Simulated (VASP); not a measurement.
# Hg3Ru (Pm-3m) in VASP: single point with PBE

Aim: the single point of Hg3Ru with PBE.

Program: VASP 6.6.1. These are calculated values, not measurements. Logs are shortened: lines on timing, memory, paths and dates and some standing lists are left out, and cuts for length are marked.

## (1) The cell of the first run

The structure is cubic, space group Pm-3m (No. 221). The conventional cell has a = 4.237 Å, b = 4.237 Å, c = 4.237 Å, α = 90.00°, β = 90.00°, γ = 90.00°. Within 3.9 Å of Ru (site symmetry m-3m) lie 12 Hg at 3.00 Å. Within 3.9 Å of Hg (site symmetry 4/mmm) lie 4 Ru at 3.00 Å and 8 Hg at 3.00 Å.

## (2) Single point, PBE, non-collinear spin, typed start, spin-orbit coupling

Input file INCAR:

```
PREC = Accurate
ENCUT = 520
EDIFF = 1E-7
ISMEAR = -1
SIGMA = 0.1316
LREAL = False
LASPH = True
NELM = 150
ALGO = Normal
ISIF = 2
LWAVE = False
LCHARG = False
MAGMOM = 0 0 2 0 0 0 0 0 0 0 0 0
LORBIT = 11
LSORBIT = True
GGA_COMPAT = False
LORBMOM = True
LMAXMIX = 4
GGA = PE
NBANDS = 64
```

Input file KPOINTS:

```
Automatic mesh
0
Gamma
  7 7 7
```

Input file POSCAR:

```
Hg3Ru
1.0
    4.2368340110      0.0000000000      0.0000000000
    0.0000000000      4.2368340110      0.0000000000
    0.0000000000      0.0000000000      4.2368340106
Ru Hg
1 3
Direct
    0.0000000000      0.0000000000      0.0000000000
    0.0000000000      0.5000000000      0.5000000000
    0.5000000000      0.0000000000      0.5000000000
    0.5000000000      0.5000000000      0.0000000000
```

Potentials or basis: VASP PAW PBE potentials, release 64 (Ru_pv, Hg).

The run is started by

```console
> cat potpaw_PBE.64/Ru_pv/POTCAR potpaw_PBE.64/Hg/POTCAR > POTCAR
> mpirun -np 1 vasp_ncl > vasp.out
```

OUTCAR:

```text
PREC = Accurate
   ENCUT = 520
   EDIFF = 1E-7
   ISMEAR = -1
   LREAL = False
   LASPH = True
   NELM = 150
   ISIF = 2
   LORBIT = 11
   LSORBIT = True
   GGA = PE

 ion  position               nearest neighbor table
   1  0.000  0.000  0.000-   2 3.00   3 3.00   2 3.00   3 3.00   2 3.00   2 3.00   3 3.00   3 3.00
                             4 3.00   4 3.00   4 3.00   4 3.00
   2  0.000  0.500  0.500-   1 3.00   4 3.00   1 3.00   4 3.00   1 3.00   1 3.00   4 3.00   4 3.00
                             3 3.00   3 3.00   3 3.00   3 3.00
   3  0.500  0.000  0.500-   1 3.00   4 3.00   1 3.00   4 3.00   4 3.00   4 3.00   1 3.00   1 3.00
                             2 3.00   2 3.00   2 3.00   2 3.00
   4  0.500  0.500  0.000-   2 3.00   3 3.00   2 3.00   3 3.00   3 3.00   3 3.00   2 3.00   2 3.00
                             1 3.00   1 3.00   1 3.00   1 3.00

  LATTYP: Found a simple cubic cell.
 ALAT       =     4.2368340110

  Lattice vectors:

 A1 = (   4.2368340110,   0.0000000000,   0.0000000000)
 A2 = (   0.0000000000,   4.2368340110,   0.0000000000)
 A3 = (   0.0000000000,   0.0000000000,   4.2368340106)

Analysis of symmetry for initial positions (statically):
=====================================================================
 Subroutine PRICEL returns:
 Original cell was already a primitive cell.

 Routine SETGRP: Setting up the symmetry group for a
 simple cubic supercell.

 Subroutine GETGRP returns: Found 48 space group operations
 (whereof 48 operations were pure point group operations)
 out of a pool of 48 trial point group operations.

The static configuration has the point symmetry O_h .

Analysis of symmetry for dynamics (positions and initial velocities):
=====================================================================
 Subroutine PRICEL returns:
 Original cell was already a primitive cell.

 Routine SETGRP: Setting up the symmetry group for a
 simple cubic supercell.

 Subroutine GETGRP returns: Found 48 space group operations
 (whereof 48 operations were pure point group operations)
 out of a pool of 48 trial point group operations.

The dynamic configuration has the point symmetry O_h .

Analysis of structural, dynamic, and magnetic symmetry:
=====================================================================
 Subroutine PRICEL returns:
 Original cell was already a primitive cell.

 Routine SETGRP: Setting up the symmetry group for a
 simple cubic supercell.

 Subroutine GETGRP returns: Found  8 space group operations
 (whereof  8 operations were pure point group operations)
 out of a pool of 48 trial point group operations.

The overall configuration has the point symmetry C_4h.

 Subroutine INISYM returns: Found  8 space group operations
 (whereof  8 operations are pure point group operations),
 and found     1 'primitive' translations

----------------------------------------------------------------------------------------

                                     Primitive cell

  volume of cell :      76.0544

  direct lattice vectors                    reciprocal lattice vectors
     4.236834011  0.000000000  0.000000000     0.236025296  0.000000000  0.000000000
     0.000000000  4.236834011  0.000000000     0.000000000  0.236025296  0.000000000
     0.000000000  0.000000000  4.236834011     0.000000000  0.000000000  0.236025296

  length of vectors
     4.236834011  4.236834011  4.236834011     0.236025296  0.236025296  0.236025296

  position of ions in fractional coordinates (direct lattice)
     0.000000000  0.000000000  0.000000000
     0.000000000  0.500000000  0.500000000
     0.500000000  0.000000000  0.500000000
     0.500000000  0.500000000  0.000000000

  ion indices of the primitive-cell ions
   primitive index   ion index
                 1           1
                 2           2
                 3           3
                 4           4

----------------------------------------------------------------------------------------

 KPOINTS: Automatic mesh

Automatic generation of k-mesh.
 Grid dimensions read from file:
[... 114 lines left out ...]
  free energy    TOTEN  =        -9.03163500 eV

  energy without entropy =       -8.93208403  energy(sigma->0) =       -8.98185951

 E-fermi :   5.4305     XC(G=0): -12.0966

 val. band max:        5.3516955587   @ k =   0.4286   0.4286   0.4286
 cond. band min:       5.5841802902   @ k =   0.0000   0.0000   0.0000
 fundamental gap:      0.2324847315
 Fermi energy:         5.4304598474

 k-point     1 :       0.0000    0.0000    0.0000
  band No.  band energies     occupation
      1     -38.6956      1.00000
      2     -38.6956      1.00000
      3     -35.4219      1.00000
      4     -35.4219      1.00000
      5     -35.4218      1.00000
      6     -35.4218      1.00000
[... 1549 lines left out ...]
     61      12.1892      0.00000
     62      12.1892      0.00000

 [... further k-points ...]

 [bands above 62 left out]

------------------------ aborting loop because EDIFF is reached ----------------------------------------

  FORCE on cell =-STRESS in cart. coord.  units (eV):
  Direction    XX          YY          ZZ          XY          YZ          ZX
  --------------------------------------------------------------------------------------
  -------------------------------------------------------------------------------------
  Total        0.6384259      0.6384259      0.6384282     -0.0000001      0.0000000      0.0000000
  in kB       13.4492095     13.4492095     13.4492571     -0.0000027      0.0000000      0.0000000
  external PRESSURE =      13.4492254 kB  Pullay stress =       0.0000000 kB

 VOLUME and BASIS-vectors are now :
 -----------------------------------------------------------------------------
  energy-cutoff  :      520.00
  volume of cell :       76.05
      direct lattice vectors                 reciprocal lattice vectors
     4.236834011  0.000000000  0.000000000     0.236025296  0.000000000  0.000000000
     0.000000000  4.236834011  0.000000000     0.000000000  0.236025296  0.000000000
     0.000000000  0.000000000  4.236834011     0.000000000  0.000000000  0.236025296

 POSITION                                       TOTAL-FORCE (eV/Angst)
 -----------------------------------------------------------------------------------
      0.00000      0.00000      0.00000         0.000000      0.000000      0.000000
      0.00000      2.11842      2.11842         0.000000      0.000000      0.000000
      2.11842      0.00000      2.11842         0.000000      0.000000      0.000000
      2.11842      2.11842      0.00000         0.000000      0.000000      0.000000
 -----------------------------------------------------------------------------------
    total drift:                                0.000000     -0.000000     -0.000000

  FREE ENERGIE OF THE ION-ELECTRON SYSTEM (eV)
  ---------------------------------------------------
  free  energy   TOTEN  =        -9.0316349979 eV

  energy  without entropy=       -8.9320840251  energy(sigma->0) =       -8.98185951

 orbital moment (x)

 # of ion     p       d       tot
 ----------------------------------------
  1         0.000  -0.000  -0.000
  2        -0.000  -0.000  -0.000
  3         0.000   0.000   0.000
  4         0.000  -0.000  -0.000
 ----------------------------------------
            0.000  -0.000  -0.000

 orbital moment (y)

 # of ion     p       d       tot
 ----------------------------------------
  1        -0.000   0.000   0.000
  2        -0.000  -0.000  -0.000
  3        -0.000  -0.000  -0.000
  4        -0.000  -0.000  -0.000
 ----------------------------------------
           -0.000  -0.000  -0.000

 orbital moment (z)

 # of ion     p       d       tot
 ----------------------------------------
  1         0.000   0.000   0.000
  2         0.000  -0.000  -0.000
  3         0.000  -0.000  -0.000
  4         0.000  -0.000   0.000
 ----------------------------------------
            0.000   0.000   0.000

 Spin-Orbit-Coupling matrix elements

 Ion:    1  E_soc:     -0.3183642
 l=   1
     0.0000000    -0.0357705    -0.0357704
    -0.0357705     0.0000000    -0.0357705
    -0.0357704    -0.0357705     0.0000000
 l=   2
     0.0000000    -0.0035861     0.0000000    -0.0035861    -0.0137041
    -0.0035861     0.0000000    -0.0102781    -0.0035861    -0.0034260
     0.0000000    -0.0102781     0.0000000    -0.0102781     0.0000000
    -0.0035861    -0.0035861    -0.0102781     0.0000000    -0.0034260
    -0.0137041    -0.0034260     0.0000000    -0.0034260     0.0000000
 l=   3
     0.0000000     0.0000000     0.0000000     0.0000000     0.0000000     0.0000000     0.0000000
     0.0000000     0.0000000     0.0000000     0.0000000     0.0000000     0.0000000     0.0000000
     0.0000000     0.0000000     0.0000000     0.0000000     0.0000000     0.0000000     0.0000000
     0.0000000     0.0000000     0.0000000     0.0000000     0.0000000     0.0000000     0.0000000
[... 49 lines left out ...]
 l=   2
     0.0000000    -0.0143454     0.0000000    -0.0143454    -0.0569961
    -0.0143454     0.0000000    -0.0420795    -0.0136212    -0.0132887
     0.0000000    -0.0420795     0.0000000    -0.0420795     0.0000000
    -0.0143454    -0.0136212    -0.0420795     0.0000000    -0.0132887
    -0.0569961    -0.0132887     0.0000000    -0.0132887     0.0000000
 l=   3
     0.0000000     0.0000000     0.0000000     0.0000000     0.0000000     0.0000000     0.0000000
     0.0000000     0.0000000     0.0000000     0.0000000     0.0000000     0.0000000     0.0000000
     0.0000000     0.0000000     0.0000000     0.0000000     0.0000000     0.0000000     0.0000000
     0.0000000     0.0000000     0.0000000     0.0000000     0.0000000     0.0000000     0.0000000
     0.0000000     0.0000000     0.0000000     0.0000000     0.0000000     0.0000000     0.0000000
     0.0000000     0.0000000     0.0000000     0.0000000     0.0000000     0.0000000     0.0000000
     0.0000000     0.0000000     0.0000000     0.0000000     0.0000000     0.0000000     0.0000000

 total charge

# of ion       s       p       d       tot
------------------------------------------
    1        0.193   6.107   6.116  12.417
    2        0.764   0.453   9.322  10.539
    3        0.764   0.453   9.322  10.539
    4        0.764   0.453   9.322  10.539
--------------------------------------------------
tot          2.486   7.467  34.082  44.035

 magnetization (x)

# of ion       s       p       d       tot
------------------------------------------
    1       -0.000  -0.000   0.000  -0.000
    2        0.000   0.000  -0.000  -0.000
    3        0.000   0.000   0.000   0.000
    4       -0.000   0.000   0.000  -0.000
--------------------------------------------------
tot         -0.000  -0.000  -0.000  -0.000

 magnetization (y)

# of ion       s       p       d       tot
------------------------------------------
    1        0.000   0.000   0.000   0.000
    2        0.000  -0.000  -0.000  -0.000
    3        0.000   0.000  -0.000   0.000
    4        0.000   0.000  -0.000  -0.000
--------------------------------------------------
tot          0.000   0.000  -0.000  -0.000

 magnetization (z)

# of ion       s       p       d       tot
------------------------------------------
    1        0.000  -0.000   0.000   0.000
    2       -0.000  -0.000  -0.000  -0.000
    3       -0.000  -0.000  -0.000  -0.000
    4       -0.000  -0.000  -0.000  -0.000
--------------------------------------------------
tot         -0.000  -0.000   0.000   0.000
```

It took 6.7 min on 1 thread of Intel Xeon Platinum 8559C (Emerald Rapids), shared host; peak memory 0.52 GiB.

What came out:

```
Free energy                                           : -9.0316 eV
Pressure                                              : 1.3 GPa
Net moment                                            : 0.00 μB per cell
Valence electrons inside the program's atomic spheres : Ru 12.42; Hg 10.54
```

Moments on the atoms (μB; x, y, z):
```
Ru  0.00 0.00 0.00
Hg  0.00 0.00 0.00
Hg  0.00 0.00 0.00
Hg  0.00 0.00 0.00
```
